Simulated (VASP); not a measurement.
# Ta3WN2 (P6/mmm) in VASP: notebook

Ta3WN2 is run at these levels: PBE; tasks: single point.

Everything below comes from runs of VASP 6.6.1. Logs are shortened: lines on timing, memory, paths and dates and some standing lists are left out, and cuts for length are marked.

### 1 The cell of the first run

The structure is hexagonal, space group P6/mmm (No. 191). The conventional cell has a = 5.820 Å, b = 5.820 Å, c = 2.790 Å, α = 90.00°, β = 90.00°, γ = 120.00°. Ta (site symmetry mmm) has 4 N at 2.18 Å and 6 Ta at 2.79 to 2.91 Å within 3.0 Å. Within 3.7 Å of W (site symmetry 6/mmm) lie 2 W at 2.79 Å and 12 Ta at 3.23 Å and 6 N at 3.36 Å. N (site symmetry -6m2) has 6 Ta at 2.18 Å and 2 N at 2.79 Å within 2.9 Å.

The cell was generated, and may not be a known phase.

### 2 Single point, PBE, collinear spin

INCAR

```
ALGO     = Normal         # electronic algorithm
EDIFF    = 1E-6           # SCF threshold, eV
ENCUT    = 600            # plane-wave cutoff, eV
GGA      = PE             # functional
GGA_COMPAT= False        
ISIF     = 2              # what is computed and relaxed
ISMEAR   = 0              # smearing method
ISPIN    = 2              # spin polarisation
LASPH    = True           # aspherical terms in the spheres
LCHARG   = True           # write CHGCAR
LELF     = True           # ELF
LMAXMIX  = 4              # l up to which the mixer works
LORBIT   = 11             # projections on sites
LREAL    = False          # projectors in reciprocal space
LVHAR    = True         
LWAVE    = False          # write WAVECAR
MAGMOM   = 1 1 1 0 0 0    # initial moments
NBANDS   = 42             # bands
NELM     = 200            # most SCF steps
PREC     = Accurate       # precision mode
SIGMA    = 0.1            # smearing width, eV
```

KPOINTS

```
k-points
0
Gamma
  3 3 6
```

POSCAR

```
Ta3WN2
1.0
    5.8204055069      0.0000000000      0.0000000000
   -2.9102027535      5.0406190293      0.0000000000
    0.0000000000      0.0000000000      2.7899137659
Ta W N
3 1 2
Direct
    0.5000000000      0.0000000000      0.5000000000
    0.5000000000      0.5000000000      0.5000000000
    0.0000000000      0.5000000000      0.5000000000
    0.0000000000      0.0000000000      0.0000000000
    0.3333333333      0.6666666667      0.0000000000
    0.6666666667      0.3333333333      0.0000000000
```

Potentials or basis: VASP PAW PBE potentials, release 64 (Ta_pv, W_sv, N).

Started as:

```sh
$ cat potpaw_PBE.64/Ta_pv/POTCAR potpaw_PBE.64/W_sv/POTCAR potpaw_PBE.64/N/POTCAR > POTCAR
$ mpirun -np 1 vasp_std > vasp.out
```

OUTCAR:

```text
EDIFF = 1E-6
   ENCUT = 600
   GGA = PE
   ISIF = 2
   ISMEAR = 0
   ISPIN = 2
   LASPH = True
   LORBIT = 11
   LREAL = False
   NELM = 200
   PREC = Accurate

 ion  position               nearest neighbor table
   1  0.500  0.000  0.500-   5 2.18   6 2.18   5 2.18   6 2.18   3 2.91   3 2.91   2 2.91   2 2.91
                             4 3.23   4 3.23   4 3.23   4 3.23
   2  0.500  0.500  0.500-   5 2.18   6 2.18   5 2.18   6 2.18   3 2.91   3 2.91   1 2.91   1 2.91
                             4 3.23   4 3.23   4 3.23   4 3.23
   3  0.000  0.500  0.500-   5 2.18   6 2.18   5 2.18   6 2.18   1 2.91   1 2.91   2 2.91   2 2.91
                             4 3.23   4 3.23   4 3.23   4 3.23
   4  0.000  0.000  0.000-   2 3.23   2 3.23   2 3.23   2 3.23   1 3.23   1 3.23   1 3.23   1 3.23
                             3 3.23   3 3.23   3 3.23   3 3.23
   5  0.333  0.667  0.000-   3 2.18   3 2.18   1 2.18   1 2.18   2 2.18   2 2.18
   6  0.667  0.333  0.000-   3 2.18   3 2.18   1 2.18   1 2.18   2 2.18   2 2.18

  LATTYP: Found a hexagonal cell.
 ALAT       =     5.8204055069
 C/A-ratio  =     0.4793332290

  Lattice vectors:

 A1 = (   5.8204055069,   0.0000000000,   0.0000000000)
 A2 = (  -2.9102027535,   5.0406190293,   0.0000000000)
 A3 = (   0.0000000000,   0.0000000000,   2.7899137659)

Analysis of symmetry for initial positions (statically):
=====================================================================
 Subroutine PRICEL returns:
 Original cell was already a primitive cell.

 Routine SETGRP: Setting up the symmetry group for a
 hexagonal supercell.

 Subroutine GETGRP returns: Found 24 space group operations
 (whereof 24 operations were pure point group operations)
 out of a pool of 24 trial point group operations.

The static configuration has the point symmetry D_6h.

Analysis of symmetry for dynamics (positions and initial velocities):
=====================================================================
 Subroutine PRICEL returns:
 Original cell was already a primitive cell.

 Routine SETGRP: Setting up the symmetry group for a
 hexagonal supercell.

 Subroutine GETGRP returns: Found 24 space group operations
 (whereof 24 operations were pure point group operations)
 out of a pool of 24 trial point group operations.

The dynamic configuration has the point symmetry D_6h.

Analysis of structural, dynamic, and magnetic symmetry:
=====================================================================
 Subroutine PRICEL returns:
 Original cell was already a primitive cell.

 Routine SETGRP: Setting up the symmetry group for a
 hexagonal supercell.

 Subroutine GETGRP returns: Found 24 space group operations
 (whereof 24 operations were pure point group operations)
 out of a pool of 24 trial point group operations.

The overall configuration has the point symmetry D_6h.

 Subroutine INISYM returns: Found 24 space group operations
 (whereof 24 operations are pure point group operations),
 and found     1 'primitive' translations

----------------------------------------------------------------------------------------

                                     Primitive cell

  volume of cell :      81.8517

  direct lattice vectors                    reciprocal lattice vectors
     5.820405507  0.000000000  0.000000000     0.171809335  0.099194166  0.000000000
    -2.910202754  5.040619029  0.000000000     0.000000000  0.198388332  0.000000000
     0.000000000  0.000000000  2.789913766     0.000000000  0.000000000  0.358434018

  length of vectors
     5.820405507  5.820405507  2.789913766     0.198388332  0.198388332  0.358434018

  position of ions in fractional coordinates (direct lattice)
     0.500000000  0.000000000  0.500000000
     0.500000000  0.500000000  0.500000000
     0.000000000  0.500000000  0.500000000
     0.000000000  0.000000000  0.000000000
     0.333333333  0.666666667  0.000000000
     0.666666667  0.333333333  0.000000000

  ion indices of the primitive-cell ions
   primitive index   ion index
                 1           1
                 2           2
                 3           3
                 4           4
                 5           5
                 6           6

----------------------------------------------------------------------------------------

 KPOINTS: k-points

Automatic generation of k-mesh.
 Grid dimensions read from file:
 generate k-points for:    3    3    6

 Generating k-lattice:

  Cartesian coordinates                     Fractional coordinates (reciprocal lattice)
     0.057269778  0.033064722  0.000000000     0.333333333  0.000000000  0.000000000
     0.000000000  0.066129444  0.000000000     0.000000000  0.333333333  0.000000000
     0.000000000  0.000000000  0.059739003     0.000000000  0.000000000  0.166666667

  Length of vectors
     0.066129444  0.066129444  0.059739003

  Shift w.r.t. Gamma in fractional coordinates (k-lattice)
     0.000000000  0.000000000  0.000000000

[... 53 lines left out ...]
   EFERMI_NEDOS =   21; number of points for ismear=-14 and -15
   IALGO  =     38    algorithm
   IMIX   =      4    mixing-type and parameters
     AMIX     =   0.40;   BMIX     =  1.00
     AMIX_MAG =   1.60;   BMIX_MAG =  1.00
  volume/ion in A,a.u.               =      13.64        92.06
  Fermi-wavevector in a.u.,A,eV,Ry     =   1.451077  2.742138 28.648763  2.105625
  Thomas-Fermi vector in A             =   2.568616
   LORBIT       =     11    0 simple, 1 ext, 2 COOP (PROOUT), +10 PAW based schemes
   GGA     = PE    functional components
   LHFCALC =     F    Hartree Fock is set to
   AEXX    =    0.0000 exact exchange contribution
   IVDW    =     0    specifies the selected vdW correction
   LEPSILON=     F    determine dielectric tensor
   LRPA    =     F    only Hartree local field effects (RPA)
 spin polarized calculation
 Gauss-broadening in eV      SIGMA  =   0.10
  energy-cutoff  :      600.00
  volume of cell :       81.85
 maximum number of plane-waves:      2756
 NGX is ok and might be reduce to    48
   NGX = 23   NGY = 23   NGZ = 11

 number of electron      57.0000011 magnetization       0.1925239

 number of electron      57.0000011 magnetization      -0.0203123

 Free energy of the ion-electron system (eV)
  ---------------------------------------------------
  ext. energy  EPLUGINS =         0.00000000
  ---------------------------------------------------
  free energy    TOTEN  =       -66.42643411 eV

  energy without entropy =      -66.38029783  energy(sigma->0) =      -66.40336597

 E-fermi :   7.5093     XC(G=0): -12.8674

 val. band max:        7.4879473298   @ k =   0.3333   0.3333   0.1667
 cond. band min:       7.5368365415   @ k =   0.3333   0.0000   0.5000
 fundamental gap:      0.0488892117
 Fermi energy:         7.5093062991

 spin component 1

 k-point     1 :       0.0000    0.0000    0.0000
  band No.  band energies     occupation
      1     -66.3744      1.00000
      2     -30.5739      1.00000
      3     -30.5739      1.00000
      4     -30.0648      1.00000
      5     -27.9318      1.00000
      6     -27.2402      1.00000
[... 32 lines left out ...]
     39      12.3096      0.00000
[... 472 lines left out ...]
     39      13.6811      0.00000
     40      13.6811      0.00000
 Fermi energy:         7.5093062991

 spin component 2

 k-point     1 :       0.0000    0.0000    0.0000
  band No.  band energies     occupation
      1     -66.3751      1.00000
      2     -30.5749      1.00000
      3     -30.5749      1.00000
      4     -30.0657      1.00000
      5     -27.9339      1.00000
      6     -27.2427      1.00000
[... 32 lines left out ...]
     39      12.3062      0.00000
[... 472 lines left out ...]
     39      13.6785      0.00000
     40      13.6785      0.00000
 [bands above 40 left out]

------------------------ aborting loop because EDIFF is reached ----------------------------------------

  FORCE on cell =-STRESS in cart. coord.  units (eV):
  Direction    XX          YY          ZZ          XY          YZ          ZX
  --------------------------------------------------------------------------------------
  -------------------------------------------------------------------------------------
  Total        0.4664684      0.4664684      0.5500763     -0.0000000     -0.0000000      0.0000000
  in kB        9.1307181      9.1307181     10.7672712     -0.0000000     -0.0000000      0.0000000
  external PRESSURE =       9.6762358 kB  Pullay stress =       0.0000000 kB

 VOLUME and BASIS-vectors are now :
 -----------------------------------------------------------------------------
  energy-cutoff  :      600.00
  volume of cell :       81.85
      direct lattice vectors                 reciprocal lattice vectors
     5.820405507  0.000000000  0.000000000     0.171809335  0.099194166  0.000000000
    -2.910202754  5.040619029  0.000000000     0.000000000  0.198388332  0.000000000
     0.000000000  0.000000000  2.789913766     0.000000000  0.000000000  0.358434018

 POSITION                                       TOTAL-FORCE (eV/Angst)
 -----------------------------------------------------------------------------------
      2.91020      0.00000      1.39496         0.000000      0.000000      0.000000
      1.45510      2.52031      1.39496         0.000000      0.000000      0.000000
     -1.45510      2.52031      1.39496         0.000000      0.000000      0.000000
      0.00000      0.00000      0.00000         0.000000      0.000000      0.000000
     -0.00000      3.36041      0.00000        -0.000000     -0.000000      0.000000
      2.91020      1.68021      0.00000         0.000000      0.000000      0.000000
 -----------------------------------------------------------------------------------
    total drift:                               -0.000000      0.000000     -0.000000

  FREE ENERGIE OF THE ION-ELECTRON SYSTEM (eV)
  ---------------------------------------------------
  free  energy   TOTEN  =       -66.4264341061 eV

  energy  without entropy=      -66.3802978262  energy(sigma->0) =      -66.40336597

 total charge

# of ion       s       p       d       tot
------------------------------------------
    1        0.321   6.223   2.445   8.988
    2        0.321   6.223   2.445   8.988
    3        0.321   6.223   2.445   8.988
    4        2.362   6.190   3.217  11.769
    5        1.239   2.519   0.000   3.758
    6        1.239   2.519   0.000   3.758
--------------------------------------------------
tot          5.802  29.896  10.552  46.249

 magnetization (x)

# of ion       s       p       d       tot
------------------------------------------
    1       -0.000  -0.000  -0.003  -0.003
    2       -0.000  -0.000  -0.003  -0.003
    3       -0.000  -0.000  -0.003  -0.003
    4        0.000  -0.000  -0.001  -0.001
    5        0.000  -0.000   0.000  -0.000
    6        0.000  -0.000   0.000  -0.000
--------------------------------------------------
tot         -0.000  -0.001  -0.011  -0.012
```

It took 2.9 min on 1 thread of Oxide Virtual Turin-like, shared host; peak memory 0.28 GiB.

Results:

```yaml
Free_energy: -66.4264 eV
Pressure: 1.0 GPa
Net_moment: -0.02 μB per cell
Valence_electrons_inside_the_program's_atomic_spheres: Ta 8.99; W 11.77; N 3.76
```

Caveat: the k points lie up to 0.42 Å⁻¹ apart; spin-orbit coupling is left out, which moves the levels of the heavy elements.

### 3 Single point, PBE

INCAR

```
  PREC = Accurate
  ENCUT = 600
  EDIFF = 1E-6
  ISMEAR = 0
  SIGMA = 0.2
  LREAL = False
  LASPH = True
  NELM = 120
  ALGO = Normal
  ISIF = 2
  LWAVE = False
  LCHARG = False
  GGA = PE
  NBANDS = 69
  GGA_COMPAT = False
```

KPOINTS

```
Automatic mesh
0
Gamma
  4 6 6
```

POSCAR

```
Ta3WN2
1.0
    0.0000000000      0.0000000000      5.5883590881
    5.8173813841      0.0000000000      0.0000000000
   -2.9086906921      5.0380000621      0.0000000000
Ta W N
6 2 4
Direct
    0.2500000000      0.5000000000      1.0000000000
    0.7500000000      0.5000000000      1.0000000000
    0.2500000000      0.5000000000      0.5000000000
    0.7500000000      0.5000000000      0.5000000000
    0.2500000000      1.0000000000      0.5000000000
    0.7500000000      1.0000000000      0.5000000000
    0.5000000000      0.0000000000      0.0000000000
    0.0000000000      1.0000000000      0.0000000000
    0.5000000000      0.3333333333      0.6666666667
    0.0000000000      0.3333333333      0.6666666667
    0.5000000000      0.6666666667      0.3333333333
    0.0000000000      0.6666666667      0.3333333333
```

Potentials or basis: VASP PAW PBE potentials, release 64 (Ta_pv, W_sv, N).

Started as:

```sh
$ cat potpaw_PBE.64/Ta_pv/POTCAR potpaw_PBE.64/W_sv/POTCAR potpaw_PBE.64/N/POTCAR > POTCAR
$ mpirun -np 1 vasp_std > vasp.out
```

Wall time 8.3 min (1 thread of Oxide Virtual Turin-like, shared host); peak memory 0.42 GiB.

It converged, with:

```yaml
Free_energy: -133.1846 eV
Pressure: 0.5 GPa
Band_gap_on_the_k_mesh: zero (bands 57 and 58 overlap by 1.18 eV)
```

Stress tensor (GPa, compression positive):
```
0.45 0.00 0.00
0.00 0.45 0.00
0.00 0.00 0.54
```

Levels at points of the mesh, in eV from the Fermi level:
```csv
k point,band 53,band 54,band 55,band 56,band 57,band 58,band 59,band 60,band 61,band 62
"(0.00, 0.00, 0.00)",-1.42,-1.42,-1.15,-1.15,-0.88,0.50,0.77,0.77,1.20,1.20
"(0.50, 0.00, 0.00)",-0.77,-0.77,-0.24,-0.24,-0.24,-0.24,-0.01,-0.01,-0.01,-0.01
"(0.00, 0.50, 0.00)",-0.86,-0.75,-0.40,-0.28,0.06,0.10,0.14,0.43,1.39,1.76
"(0.50, 0.50, 0.00)",-1.01,-1.01,-0.35,-0.35,0.06,0.06,0.78,0.78,1.40,1.40
```

Caveat: spin-orbit coupling is left out, which moves the levels of the heavy elements.

### 4 Single point, PBE, collinear spin

This run uses another cell than the first one, of 13.87 Å³/atom.

INCAR

```
SYSTEM = Ta3WN2
PREC = Accurate
ENCUT = 600
EDIFF = 1E-6
ISMEAR = 0
SIGMA = 0.1
LREAL = .FALSE.
LASPH = .TRUE.
NELM = 200
ALGO = Normal
ISIF = 2
LWAVE = .FALSE.
LCHARG = .TRUE.
ISPIN = 2
MAGMOM = 1 1 1 0 0 0
LORBIT = 11
LMAXMIX = 4
GGA = PE
LELF = .TRUE.
LVHAR = .TRUE.
NBANDS = 42
GGA_COMPAT = .FALSE.
```

KPOINTS

```
Automatic mesh
0
G
  6 6 6
  0 0 0
```

POSCAR

```
Ta3WN2
1.0
    5.5516903100      0.0000000000      0.0000000000
   -2.7758451600      4.8079048500      0.0000000000
    0.0000000000      0.0000000000      3.1183092200
Ta W N
3 1 2
Direct
    0.5000000000      0.0000000000      0.5000000000
    0.5000000000      0.5000000000      0.5000000000
    0.0000000000      0.5000000000      0.5000000000
    0.0000000000      0.0000000000      0.0000000000
    0.3333333300      0.6666666700      0.0000000000
    0.6666666700      0.3333333300      0.0000000000
```

Started as:

```sh
$ cat potpaw_PBE.64/Ta_pv/POTCAR potpaw_PBE.64/W_sv/POTCAR potpaw_PBE.64/N/POTCAR > POTCAR
$ mpirun -np 1 vasp_std > vasp.out
```

Wall time 6.5 min (1 thread of Oxide Virtual Turin-like, shared host); peak memory 0.36 GiB.

The run converged. Its results:

| Quantity | Value |
| --- | --- |
| Free energy | -65.2383 eV |
| Pressure | -6.8 GPa |
| Net moment | 0.00 μB per cell |
| Valence electrons inside the program's atomic spheres | Ta 8.95; W 11.75; N 3.69 |

Stress tensor (GPa, compression positive):
```
  6.72   0.00   0.00
  0.00   6.72   0.00
  0.00   0.00 -33.73
```

Levels at points of the mesh, in eV from the Fermi level:
Spin up:
| k point | band 24 | band 25 | band 26 | band 27 | band 28 | band 29 | band 30 | band 31 | band 32 | band 33 |
| --- | --- | --- | --- | --- | --- | --- | --- | --- | --- | --- |
| (0.00, 0.00, 0.00) | -2.61 | -2.61 | -0.87 | -0.58 | -0.58 | -0.34 | -0.34 | 2.19 | 2.19 | 2.83 |
| (0.50, 0.00, 0.00) | -2.39 | -1.77 | -1.22 | -0.59 | 0.01 | 0.18 | 0.20 | 0.78 | 1.00 | 1.46 |
| (0.00, 0.00, 0.50) | -2.70 | -1.62 | -1.62 | -1.05 | -0.51 | -0.51 | 0.87 | 0.87 | 1.63 | 2.04 |
| (0.50, 0.00, 0.50) | -1.52 | -1.34 | -1.23 | -1.06 | 0.05 | 0.09 | 0.41 | 2.05 | 2.76 | 3.42 |
Spin down:
```csv
k point,band 25,band 26,band 27,band 28,band 29,band 30,band 31,band 32
"(0.00, 0.00, 0.00)",-2.61,-0.87,-0.58,-0.58,-0.34,-0.34,2.19,2.19
"(0.50, 0.00, 0.00)",-1.77,-1.22,-0.58,0.01,0.18,0.20,0.78,1.00
"(0.00, 0.00, 0.50)",-1.62,-1.62,-1.05,-0.51,-0.51,0.88,0.88,1.63
"(0.50, 0.00, 0.50)",-1.34,-1.23,-1.06,0.05,0.09,0.41,2.05,2.76
```

Caveat: the stress differs along the axes, from -34 to 7 GPa; spin-orbit coupling is left out, which moves the levels of the heavy elements.

### 5 The runs side by side

```csv
spin,cell,k mesh,smearing,gap on the mesh (eV),pressure (GPa),moment (μB)
collinear,"a = 5.820, b = 5.820, c = 2.790 Å, angles 90.0, 90.0, 120.0°, 6 atoms, atomic positions A",3 × 3 × 6,gaussian 0.1 eV,none,1.0,0.02
off,"a = 5.588, b = 5.817, c = 5.817 Å, angles 120.0, 90.0, 90.0°, 12 atoms, atomic positions B",4 × 6 × 6,gaussian 0.2 eV,none,0.5,-
collinear,"a = 5.552, b = 5.552, c = 3.118 Å, angles 90.0, 90.0, 120.0°, 6 atoms, atomic positions A",6 × 6 × 6,gaussian 0.1 eV,none,-6.8,0.00
```

Alike in all rows: task single point; level PBE; potentials or basis VASP PAW PBE potentials, release 64 (Ta_pv, W_sv, N); cutoff (eV) 600.

Caveats: some runs use coarse meshes; spin-orbit coupling is left out, which moves the levels of the heavy elements; the stress differs along the axes, from -34 to 7 GPa (at least some runs).

Total energies depend on the potentials used, so only differences within one code and one set of settings carry meaning.

The gap in the log of VASP goes by the Fermi energy; the results here count the filled bands.